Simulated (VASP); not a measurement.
LiMgBN2: single point with PBE

The system is LiMgBN2.

```xyz
5
Lattice="-1.9097 1.9097 4.4435 1.9097 -1.9097 4.4435 1.9097 1.9097 -4.4435" Properties=species:S:1:pos:R:3 pbc="T T T"
Li    1.9097    0.0000    2.2218
Mg    0.0000    1.9097    2.2218
B     0.0000    0.0000    4.4435
N     0.0000    0.0000    5.7878
N     0.0000    0.0000    3.0992
```

* Program: VASP 6.6.1
* Task: single point
* Functional: PBE
* Potentials or basis: VASP PAW PBE potentials, release 64 (Li_sv, Mg, B, N)
* Cutoff: 750 eV
* k mesh: 6 × 6 × 6
* Occupations: gaussian, width 0.1 eV
* Spin: no spin polarisation
* Dipole correction: no
* Further INCAR settings: ALGO = Normal; EDIFF = 1e-06; NBANDS = 17

```
Pressure               : -0.5 GPa
Largest force          : 0.066 eV/Å
Band gap on the k mesh : 2.60 eV (least direct gap 3.54 eV)
```

Forces in eV/Å, atoms in the order of the input:
```
Li   0.000  0.000  0.000
Mg   0.000  0.000  0.000
B    0.000  0.000  0.000
N    0.000  0.000  0.066
N    0.000  0.000 -0.066
```

Stress tensor (GPa, compression positive):
```
-0.75  0.00  0.00
 0.00 -0.75  0.00
 0.00  0.00 -0.09
```

Levels at points of the mesh, in eV from the valence-band top:
```
           k point  band 7  band 8  band 9  band 10  band 11  band 12
(0.00, 0.00, 0.00)   -2.12   -1.35   -1.35     2.60     6.07     7.84
(0.50, 0.00, 0.00)   -2.37   -1.12   -0.63     5.33     5.71     7.09
(0.50, 0.50, 0.00)   -2.96   -1.92   -0.44     5.10     5.65     6.71
(0.50, 0.50, 0.50)   -2.91    0.00    0.00     3.54     6.33     6.56
```

Run time: 110 s on 1 thread of Intel(R) Xeon(R) Processor (Emerald Rapids), on a shared host, peak memory 0.36 GiB.

A k mesh can miss the band edges.
